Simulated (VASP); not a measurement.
# TaTe (Pm-3m) in VASP: a series of runs, part 2 of 2

VASP 6.6.1. Earlier steps stand in the parts before.

## 4. Single point, PBE

File INCAR:

```
PREC = Accurate ; ENCUT = 500
EDIFF = 1E-6 ; ISMEAR = 0
SIGMA = 0.02 ; LREAL = False
LASPH = True ; NELM = 120
ALGO = Normal ; ISIF = 2
LWAVE = False ; LCHARG = True
GGA = PE ; LELF = True
LVHAR = True ; NBANDS = 16
GGA_COMPAT = False
```

File KPOINTS:

```
regular mesh
0
Gamma
  7 7 7
```

File POSCAR:

```
TaTe
1.0
    3.6169455900      0.0000000000      0.0000000000
    0.0000000000      3.6169455900      0.0000000000
    0.0000000000      0.0000000000      3.6169455900
Ta Te
1 1
Direct
    0.0000000000      0.0000000000      0.0000000000
    0.5000000000      0.5000000000      0.5000000000
```

Potentials or basis: VASP PAW PBE potentials, release 64 (Ta_pv, Te).

The run is started by

```
$ cat potpaw_PBE.64/Ta_pv/POTCAR potpaw_PBE.64/Te/POTCAR > POTCAR
$ mpirun -np 1 vasp_std > vasp.out
```

OUTCAR:

```text
PREC = Accurate
   ENCUT = 500
   EDIFF = 1E-6
   ISMEAR = 0
   LREAL = False
   LASPH = True
   NELM = 120
   ISIF = 2
   GGA = PE

 ion  position               nearest neighbor table
   1  0.000  0.000  0.000-   2 3.13   2 3.13   2 3.13   2 3.13   2 3.13   2 3.13   2 3.13   2 3.13

   2  0.500  0.500  0.500-   1 3.13   1 3.13   1 3.13   1 3.13   1 3.13   1 3.13   1 3.13   1 3.13

  LATTYP: Found a simple cubic cell.
 ALAT       =     3.6169455900

  Lattice vectors:

 A1 = (   3.6169455900,   0.0000000000,   0.0000000000)
 A2 = (   0.0000000000,   3.6169455900,   0.0000000000)
 A3 = (   0.0000000000,   0.0000000000,   3.6169455900)

Analysis of symmetry for initial positions (statically):
=====================================================================
 Subroutine PRICEL returns:
 Original cell was already a primitive cell.

 Routine SETGRP: Setting up the symmetry group for a
 simple cubic supercell.

 Subroutine GETGRP returns: Found 48 space group operations
 (whereof 48 operations were pure point group operations)
 out of a pool of 48 trial point group operations.

The static configuration has the point symmetry O_h .

Analysis of symmetry for dynamics (positions and initial velocities):
[... 154 lines left out ...]

 E-fermi :   7.8098     XC(G=0): -11.0942

 val. band max:        7.7630007141   @ k =   0.4286   0.4286   0.1429
 cond. band min:       7.8127944624   @ k =   0.4286   0.4286   0.1429
 fundamental gap:      0.0497937483
 Fermi energy:         7.8097696056

 k-point     1 :       0.0000    0.0000    0.0000
  band No.  band energies     occupation
      1     -27.6095      2.00000
      2     -27.6095      2.00000
      3     -27.6095      2.00000
      4      -5.9795      2.00000
      5       5.5483      2.00000
      6       5.5483      2.00000
[... 357 lines left out ...]
      3     -27.6625      2.00000
      4      -3.0188      2.00000
      5       2.1812      2.00000
      6       2.1812      2.00000
[... 8 lines left out ...]
     15      12.2113      0.00000
     16      13.1768      0.00000

------------------------ aborting loop because EDIFF is reached ----------------------------------------

  FORCE on cell =-STRESS in cart. coord.  units (eV):
  Direction    XX          YY          ZZ          XY          YZ          ZX
  --------------------------------------------------------------------------------------
  -------------------------------------------------------------------------------------
  Total       -4.8948514     -4.8948514     -4.8948514      0.0000000     -0.0000000     -0.0000000
  in kB     -165.7387909   -165.7387909   -165.7387909      0.0000000     -0.0000000     -0.0000000
  external PRESSURE =    -165.7387909 kB  Pullay stress =       0.0000000 kB

 VOLUME and BASIS-vectors are now :
 -----------------------------------------------------------------------------
  energy-cutoff  :      500.00
  volume of cell :       47.32
      direct lattice vectors                 reciprocal lattice vectors
     3.616945590  0.000000000  0.000000000     0.276476374  0.000000000  0.000000000
     0.000000000  3.616945590  0.000000000     0.000000000  0.276476374  0.000000000
     0.000000000  0.000000000  3.616945590     0.000000000  0.000000000  0.276476374

 POSITION                                       TOTAL-FORCE (eV/Angst)
 -----------------------------------------------------------------------------------
      0.00000      0.00000      0.00000         0.000000      0.000000      0.000000
      1.80847      1.80847      1.80847         0.000000      0.000000      0.000000
 -----------------------------------------------------------------------------------
    total drift:                               -0.000000      0.000000     -0.000000

  FREE ENERGIE OF THE ION-ELECTRON SYSTEM (eV)
  ---------------------------------------------------
  free  energy   TOTEN  =       -14.1087105373 eV

  energy  without entropy=      -14.1076920467  energy(sigma->0) =      -14.10820129
```

OSZICAR:

```text
N       E                     dE             d eps       ncg     rms          rms(c)
DAV:   1     0.986868725670E+02    0.98687E+02   -0.78925E+03   640   0.908E+02
DAV:   2    -0.118722881993E+02   -0.11056E+03   -0.10582E+03   872   0.244E+02
DAV:   3    -0.147862276521E+02   -0.29139E+01   -0.28938E+01   736   0.369E+01
DAV:   4    -0.148119670689E+02   -0.25739E-01   -0.25738E-01   848   0.392E+00
DAV:   5    -0.148124746229E+02   -0.50755E-03   -0.50755E-03   768   0.525E-01    0.947E+00
DAV:   6    -0.141578619365E+02    0.65461E+00   -0.11331E+00   680   0.821E+00    0.432E+00
DAV:   7    -0.141177181579E+02    0.40144E-01   -0.10089E-01   736   0.196E+00    0.183E+00
DAV:   8    -0.141087005458E+02    0.90176E-02   -0.26039E-02   704   0.881E-01    0.401E-01
DAV:   9    -0.141086934195E+02    0.71263E-05   -0.77182E-04   816   0.185E-01    0.296E-01
DAV:  10    -0.141087081190E+02   -0.14700E-04   -0.21396E-04   696   0.122E-01    0.475E-02
DAV:  11    -0.141087114616E+02   -0.33426E-05   -0.15883E-05   832   0.332E-02    0.183E-02
DAV:  12    -0.141087105373E+02    0.92438E-06   -0.13174E-06   552   0.754E-03
   1 F= -.14108711E+02 E0= -.14108201E+02  d E =-.101849E-02
```

Run time: 24 s. Hardware: 1 thread of Intel Xeon 8259CL, shared host; peak memory 0.16 GiB.

Results:

| Item | Value |
| --- | --- |
| Free energy | -14.1087 eV |
| Pressure | -16.6 GPa |
| Band gap on the k mesh | zero (an odd number of electrons rules out a gap without spin polarisation) |

Caveat: the cell stands under tension; spin-orbit coupling is left out, which moves the levels of the heavy elements.

## 5. Overview

| smearing | gap on the mesh (eV) | pressure (GPa) |
| --- | --- | --- |
| gaussian 0.018 eV | none | -16.6 |
| gaussian 0.019 eV | none | -16.6 |
| gaussian 0.02 eV | none | -16.6 |

Alike in all rows: task single point; level PBE; potentials or basis VASP PAW PBE potentials, release 64 (Ta_pv, Te); no spin polarisation; cell as given; k mesh 7 × 7 × 7; cutoff (eV) 500.

Caveats: the cell stands under tension; spin-orbit coupling is left out, which moves the levels of the heavy elements.

Absolute energies hang on the potentials; compare differences alone.
